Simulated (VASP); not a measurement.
# Pt (Pm-3n) in VASP: relaxation of cell and atoms with r2SCAN

Aim: the relaxation of cell and atoms of Pt with r2SCAN.

All numbers are computed with VASP 6.6.1; they aren't measurements. Logs are shortened: lines on timing, memory, paths and dates and some standing lists are left out, and cuts for length are marked.

## 1. The cell of the first run

It takes space group Pm-3n (No. 223, cubic). Conventional cell: a = 5.043 Å, b = 5.043 Å, c = 5.043 Å, α = 90.00°, β = 90.00°, γ = 90.00°. Within 3.7 Å of Pt (site symmetry m-3) lie 12 Pt at 2.82 Å. Within 3.3 Å of Pt (site symmetry -4m2) lie 14 Pt at 2.52 to 3.09 Å.

## 2. Relaxation of cell and atoms, r2SCAN

POSCAR reads:

```
Pt
1.0
    5.0426246766      0.0000000000      0.0000000000
    0.0000000000      5.0426246766      0.0000000000
    0.0000000000      0.0000000000      5.0426246766
Pt
8
Direct
    0.5000000000      0.5000000000      0.5000000000
    0.0000000000      0.0000000000      0.0000000000
    0.2500000000      0.0000000000      0.5000000000
    0.5000000000      0.2500000000      0.0000000000
    0.5000000000      0.7500000000      0.0000000000
    0.7500000000      0.0000000000      0.5000000000
    0.0000000000      0.5000000000      0.7500000000
    0.0000000000      0.5000000000      0.2500000000
```

INCAR.step1 reads:

```
PREC     = Accurate       # precision mode
ENCUT    = 550            # plane-wave cutoff, eV
ISMEAR   = 0              # smearing method
SIGMA    = 0.1            # smearing width, eV
LREAL    = False          # projectors in reciprocal space
LASPH    = True           # aspherical terms in the spheres
NELM     = 120            # most SCF steps
GGA      = PE             # functional
ALGO     = Normal         # electronic algorithm
EDIFF    = 1E-5           # SCF threshold, eV
LWAVE    = True           # write WAVECAR
LCHARG   = False          # write CHGCAR
GGA_COMPAT= False        
IBRION   = 2              # ionic algorithm
ISIF     = 3              # what is computed and relaxed
EDIFFG   = -0.005         # ionic threshold
NELMIN   = 4            
NSW      = 100            # ionic steps
KPAR     = 4
```

INCAR.step2 reads:

```
PREC     = Accurate       # precision mode
ENCUT    = 550            # plane-wave cutoff, eV
EDIFF    = 1E-7           # SCF threshold, eV
ISMEAR   = 0              # smearing method
SIGMA    = 0.1            # smearing width, eV
LREAL    = False          # projectors in reciprocal space
LASPH    = True           # aspherical terms in the spheres
NELM     = 120            # most SCF steps
ALGO     = Normal         # electronic algorithm
ISIF     = 3              # what is computed and relaxed
LWAVE    = False          # write WAVECAR
LCHARG   = False          # write CHGCAR
METAGGA  = R2SCAN         # meta-GGA
LMIXTAU  = True         
IBRION   = 2              # ionic algorithm
NSW      = 100            # ionic steps
EDIFFG   = -0.01          # ionic threshold
ISTART   = 1            
GGA_COMPAT= False        
NELMIN   = 4            
KPAR     = 4
```

KPOINTS reads:

```
regular mesh
0
Gamma
  8 8 8
```

Potentials or basis: VASP PAW PBE potentials, release 64 (Pt).

Run with:

```bash
> cat potpaw_PBE.64/Pt/POTCAR > POTCAR
> cp INCAR.step1 INCAR
> mpirun -np 4 vasp_std > vasp.out
> cp INCAR.step2 INCAR
> mpirun -np 4 vasp_std > vasp.out
```

OUTCAR:

```text
PREC = Accurate
   ENCUT = 550
   EDIFF = 1E-7
   ISMEAR = 0
   LREAL = False
   LASPH = True
   NELM = 120
   ISIF = 3
   METAGGA = R2SCAN
   IBRION = 2
   NSW = 100
   EDIFFG = -0.01
   ISTART = 1
   NELMIN = 4

 ion  position               nearest neighbor table
   1  0.500  0.500  0.500-   3 2.82   4 2.82   5 2.82   6 2.82   7 2.82   8 2.82   4 2.82   5 2.82
                             3 2.82   6 2.82   7 2.82   8 2.82
   2  0.000  0.000  0.000-   3 2.82   4 2.82   5 2.82   6 2.82   7 2.82   8 2.82   3 2.82   6 2.82
                             7 2.82   8 2.82   4 2.82   5 2.82
   3  0.250  0.000  0.500-   6 2.52   6 2.52   1 2.82   2 2.82   1 2.82   2 2.82   8 3.09   5 3.09
                             4 3.09   5 3.09   4 3.09   7 3.09   8 3.09   7 3.09
   4  0.500  0.250  0.000-   5 2.52   5 2.52   1 2.82   1 2.82   2 2.82   2 2.82   8 3.09   3 3.09
                             3 3.09   6 3.09   6 3.09   7 3.09   7 3.09   8 3.09
   5  0.500  0.750  0.000-   4 2.52   4 2.52   1 2.82   1 2.82   2 2.82   2 2.82   8 3.09   3 3.09
                             3 3.09   6 3.09   6 3.09   7 3.09   7 3.09   8 3.09
   6  0.750  0.000  0.500-   3 2.52   3 2.52   1 2.82   2 2.82   1 2.82   2 2.82   8 3.09   4 3.09
                             4 3.09   5 3.09   5 3.09   7 3.09   8 3.09   7 3.09
   7  0.000  0.500  0.750-   8 2.52   8 2.52   1 2.82   2 2.82   2 2.82   1 2.82   3 3.09   4 3.09
                             5 3.09   3 3.09   6 3.09   6 3.09   4 3.09   5 3.09
   8  0.000  0.500  0.250-   7 2.52   7 2.52   1 2.82   2 2.82   2 2.82   1 2.82   3 3.09   4 3.09
                             5 3.09   3 3.09   6 3.09   6 3.09   4 3.09   5 3.09

  LATTYP: Found a simple cubic cell.
 ALAT       =     5.0426246766

  Lattice vectors:

 A1 = (   5.0426246766,   0.0000000000,   0.0000000000)
 A2 = (   0.0000000000,   5.0426246766,   0.0000000000)
 A3 = (   0.0000000000,   0.0000000000,   5.0426246766)

Analysis of symmetry for initial positions (statically):
=====================================================================
 Subroutine PRICEL returns:
 Original cell was already a primitive cell.

 Routine SETGRP: Setting up the symmetry group for a
 simple cubic supercell.

 Subroutine GETGRP returns: Found 48 space group operations
 (whereof 24 operations were pure point group operations)
 out of a pool of 48 trial point group operations.

The static configuration has the point symmetry T_h .
 The point group associated with its full space group is O_h .

Analysis of symmetry for dynamics (positions and initial velocities):
=====================================================================
 Subroutine PRICEL returns:
 Original cell was already a primitive cell.

 Routine SETGRP: Setting up the symmetry group for a
 simple cubic supercell.

 Subroutine GETGRP returns: Found 48 space group operations
 (whereof 24 operations were pure point group operations)
 out of a pool of 48 trial point group operations.

The dynamic configuration has the point symmetry T_h .
 The point group associated with its full space group is O_h .

 Subroutine INISYM returns: Found 48 space group operations
 (whereof 24 operations are pure point group operations),
 and found     1 'primitive' translations

----------------------------------------------------------------------------------------

                                     Primitive cell

  volume of cell :     128.2242

  direct lattice vectors                    reciprocal lattice vectors
     5.042624677  0.000000000  0.000000000     0.198309425  0.000000000  0.000000000
     0.000000000  5.042624677  0.000000000     0.000000000  0.198309425  0.000000000
     0.000000000  0.000000000  5.042624677     0.000000000  0.000000000  0.198309425

  length of vectors
     5.042624677  5.042624677  5.042624677     0.198309425  0.198309425  0.198309425

  position of ions in fractional coordinates (direct lattice)
     0.500000000  0.500000000  0.500000000
     0.000000000  0.000000000  0.000000000
     0.250000000  0.000000000  0.500000000
     0.500000000  0.250000000  0.000000000
     0.500000000  0.750000000  0.000000000
     0.750000000  0.000000000  0.500000000
     0.000000000  0.500000000  0.750000000
     0.000000000  0.500000000  0.250000000

  ion indices of the primitive-cell ions
   primitive index   ion index
                 1           1
                 2           2
                 3           3
                 4           4
                 5           5
                 6           6
                 7           7
                 8           8

----------------------------------------------------------------------------------------

 KPOINTS: regular mesh

Automatic generation of k-mesh.
 Grid dimensions read from file:
 generate k-points for:    8    8    8

 Generating k-lattice:

  Cartesian coordinates                     Fractional coordinates (reciprocal lattice)
     0.024788678  0.000000000  0.000000000     0.125000000  0.000000000  0.000000000
     0.000000000  0.024788678  0.000000000     0.000000000  0.125000000  0.000000000
     0.000000000  0.000000000  0.024788678     0.000000000  0.000000000  0.125000000

  Length of vectors
     0.024788678  0.024788678  0.024788678

  Shift w.r.t. Gamma in fractional coordinates (k-lattice)
     0.000000000  0.000000000  0.000000000

 Subroutine IBZKPT returns following result:
 ===========================================

 Found     35 irreducible k-points:

 Following reciprocal coordinates:
            Coordinates               Weight
  0.000000  0.000000  0.000000      1.000000
  0.125000  0.000000  0.000000      6.000000
  0.250000  0.000000  0.000000      6.000000
  0.375000  0.000000  0.000000      6.000000
  0.500000  0.000000  0.000000      3.000000
  0.125000  0.125000  0.000000     12.000000
[... 16 lines left out ...]
  0.375000  0.375000  0.125000     24.000000
  0.500000  0.375000  0.125000     24.000000
 [... further k-points ...]
   k-points           NKPTS =     35   k-points in BZ     NKDIM =     35   number of bands    NBANDS=     48
   number of dos      NEDOS =    301   number of ions     NIONS =      8
   total plane-waves  NPLWV =  64000
   dimension x,y,z NGX =    40 NGY =   40 NGZ =   40
   dimension x,y,z NGXF=    80 NGYF=   80 NGZF=   80
   ions per type =               8
   NGX,Y,Z   is equivalent  to a cutoff of  13.19, 13.19, 13.19 a.u.
   NGXF,Y,Z  is equivalent  to a cutoff of  26.37, 26.37, 26.37 a.u.
 SYSTEM =  unknown system
   PREC   = accura    normal or accurate (medium, high low for compatibility)
   ISTART =      1    job   : 0-new  1-cont  2-samecut
   ICHARG =      0    charge: 1-file 2-atom 10-const
   ISPIN  =      1    spin polarized calculation?
   LNONCOLLINEAR =      F non collinear calculations
   LSORBIT =      F    spin-orbit coupling
   LASPH  =      T    aspherical Exc in radial PAW
   ENCUT  =  550.0 eV  40.42 Ry    6.36 a.u.   9.64  9.64  9.64*2*pi/ulx,y,z
   NELM   =    120;   NELMIN=  4; NELMDL=  0     # of ELM steps
   EDIFF  = 0.1E-06   stopping-criterion for ELM
   LREAL  =      F    real-space projection
   EDIFFG = -.1E-01   stopping-criterion for IOM
   NSW    =    100    number of steps for IOM
   IBRION =      2    ionic relax: 0-MD 1-quasi-New 2-CG
   NFREE  =      1    steps in history (QN), initial steepest desc. (CG)
   ISIF   =      3    stress and relaxation
   ISYM   =      2    0-nonsym 1-usesym 2-fastsym
   POTIM  = 0.5000    time-step for ionic-motion
   TEBEG  =    0.0;   TEEND  =   0.0 temperature during run
   PSTRESS=    0.0 pullay stress
   NELECT =      80.0000    total number of electrons
   NUPDOWN=      -1.0000    fix difference up-down
   EMIN   =  10.00;   EMAX   =-10.00  energy-range for DOS
   EFERMI =   0.00;   METHOD = LEGACY
   ISMEAR =     0;   SIGMA  =   0.10  broadening in eV -4-tet -1-fermi 0-gaus
   EFERMI_NEDOS =   21; number of points for ismear=-14 and -15
   IALGO  =     38    algorithm
   IMIX   =      4    mixing-type and parameters
     AMIX     =   0.40;   BMIX     =  1.00
     AMIX_MAG =   1.60;   BMIX_MAG =  1.00
  volume/ion in A,a.u.               =      16.03       108.16
  Fermi-wavevector in a.u.,A,eV,Ry     =   1.398883  2.643506 26.624897  1.956875
  Thomas-Fermi vector in A             =   2.521998
   LORBIT       =      0    0 simple, 1 ext, 2 COOP (PROOUT), +10 PAW based schemes
   METAGGA = R2SCAN    functional components
   LHFCALC =     F    Hartree Fock is set to
   AEXX    =    0.0000 exact exchange contribution
   IVDW    =     0    specifies the selected vdW correction
   LEPSILON=     F    determine dielectric tensor
   LRPA    =     F    only Hartree local field effects (RPA)
 conjugate gradient relaxation of ions
 non-spin polarized calculation
 Gauss-broadening in eV      SIGMA  =   0.10
  energy-cutoff  :      550.00
  volume of cell :      128.22
 maximum number of plane-waves:      3840
 NGX is ok and might be reduce to    40

--------------------------------------- Ionic step        1  -------------------------------------------

 number of electron      80.0000019 magnetization

 Free energy of the ion-electron system (eV)
  ---------------------------------------------------
  ext. energy  EPLUGINS =         0.00000000
  ---------------------------------------------------
  free energy    TOTEN  =      -409.83896070 eV

  energy without entropy =     -409.76950961  energy(sigma->0) =     -409.80423516

------------------------ aborting loop because EDIFF is reached ----------------------------------------

  FORCE on cell =-STRESS in cart. coord.  units (eV):
  Direction    XX          YY          ZZ          XY          YZ          ZX
  --------------------------------------------------------------------------------------
  -------------------------------------------------------------------------------------
  Total       -1.6739681     -1.6739681     -1.6739681      0.0000000      0.0000000     -0.0000000
  in kB      -20.9164429    -20.9164429    -20.9164429      0.0000000      0.0000000     -0.0000000
  external PRESSURE =     -20.9164429 kB  Pullay stress =       0.0000000 kB
[... 27 lines left out ...]
  energy  without entropy=     -409.7695096139  energy(sigma->0) =     -409.80423516

--------------------------------------- Ionic step        2  -------------------------------------------

 number of electron      80.0000028 magnetization

 E-fermi :  10.3947     XC(G=0): -14.3775

 val. band max:       10.3943901053   @ k =   0.3750   0.2500   0.0000
 cond. band min:      10.4195190017   @ k =   0.5000   0.3750   0.2500
 fundamental gap:      0.0251288964
 Fermi energy:        10.3946795051

 k-point     1 :       0.0000    0.0000    0.0000
  band No.  band energies     occupation
      1       0.2943      2.00000
      2       2.9518      2.00000
      3       2.9518      2.00000
      4       4.2138      2.00000
      5       4.3849      2.00000
      6       4.5141      2.00000
[... 1254 lines left out ...]
  energy  without entropy=     -409.7322558617  energy(sigma->0) =     -409.76542816

--------------------------------------- Ionic step        3  -------------------------------------------

 number of electron      80.0000028 magnetization

 Free energy of the ion-electron system (eV)
  ---------------------------------------------------
  ext. energy  EPLUGINS =         0.00000000
  ---------------------------------------------------
  free energy    TOTEN  =      -409.84632271 eV

  energy without entropy =     -409.77775908  energy(sigma->0) =     -409.81204089

 E-fermi :   9.9970     XC(G=0): -14.2233

 val. band max:        9.9853979949   @ k =   0.5000   0.3750   0.0000
 cond. band min:      10.0000137016   @ k =   0.3750   0.2500   0.0000
 fundamental gap:      0.0146157067
 Fermi energy:         9.9970040396

 k-point     1 :       0.0000    0.0000    0.0000
  band No.  band energies     occupation
      1       0.1397      2.00000
      2       2.7710      2.00000
      3       2.7710      2.00000
      4       4.0045      2.00000
      5       4.1818      2.00000
      6       4.3225      2.00000
[... 1250 lines left out ...]
  FREE ENERGIE OF THE ION-ELECTRON SYSTEM (eV)
  ---------------------------------------------------
  free  energy   TOTEN  =      -409.8463227134 eV

  energy  without entropy=     -409.7777590761  energy(sigma->0) =     -409.81204089

 reached required accuracy - stopping structural energy minimisation
```

Wall time 5.2 min (4 MPI ranks of Intel Xeon 6975P-C (Granite Rapids), shared host); peak memory 0.37 GiB.

Results:

```yaml
Free_energy: -409.8463 eV
Relaxed_volume: 15.89 Å³/atom
Relaxed_cell: a = 5.028 Å, b = 5.028 Å, c = 5.028 Å, α = 90.00°, β = 90.00°, γ = 90.00°
Space_group_after_relaxing_to_0.1_Å: Pm-3n (No. 223)
Energy_gained_by_relaxing: 0.9 meV/atom
Ionic_steps: 3
Pressure_after_relaxing: 0.0 GPa
Band_gap_on_the_k_mesh: zero (bands 40 and 41 overlap by 0.42 eV)
```

The path:
```csv
step,energy change (eV),largest force (eV/Å),pressure (GPa),volume (Å³)
1,0.0000,0.0000,-2.09,128.22
2,0.0404,0.0000,5.74,124.38
3,-0.0074,0.0000,0.00,127.12
```

Final structure:
```
CELL_PARAMETERS angstrom
5.02813 0.00000 0.00000
0.00000 5.02813 0.00000
0.00000 0.00000 5.02813
ATOMIC_POSITIONS crystal
Pt 0.50000 0.50000 0.50000
Pt 0.00000 0.00000 0.00000
Pt 0.25000 0.00000 0.50000
Pt 0.50000 0.25000 0.00000
Pt 0.50000 0.75000 0.00000
Pt 0.75000 0.00000 0.50000
Pt 0.00000 0.50000 0.75000
Pt 0.00000 0.50000 0.25000
```

Levels at points of the mesh, in eV from the Fermi level:
| k point | band 36 | band 37 | band 38 | band 39 | band 40 | band 41 | band 42 | band 43 | band 44 | band 45 |
| --- | --- | --- | --- | --- | --- | --- | --- | --- | --- | --- |
| (0.00, 0.00, 0.00) | -0.20 | -0.20 | -0.20 | 0.19 | 0.19 | 0.19 | 2.55 | 2.55 | 2.55 | 3.45 |
| (0.50, 0.00, 0.00) | -0.65 | -0.62 | -0.62 | 0.16 | 0.16 | 0.69 | 0.69 | 2.82 | 2.82 | 2.97 |
| (0.50, 0.50, 0.00) | -0.58 | -0.54 | -0.45 | -0.21 | -0.21 | 0.15 | 0.20 | 0.20 | 0.89 | 2.49 |
| (0.50, 0.50, 0.50) | -0.71 | -0.43 | -0.43 | -0.43 | -0.43 | 0.60 | 0.60 | 0.60 | 0.60 | 0.60 |

Caveat: the PAW data sets were made with another functional, which shifts forces and pressure a little; spin-orbit coupling is left out, which moves the levels of the heavy elements.
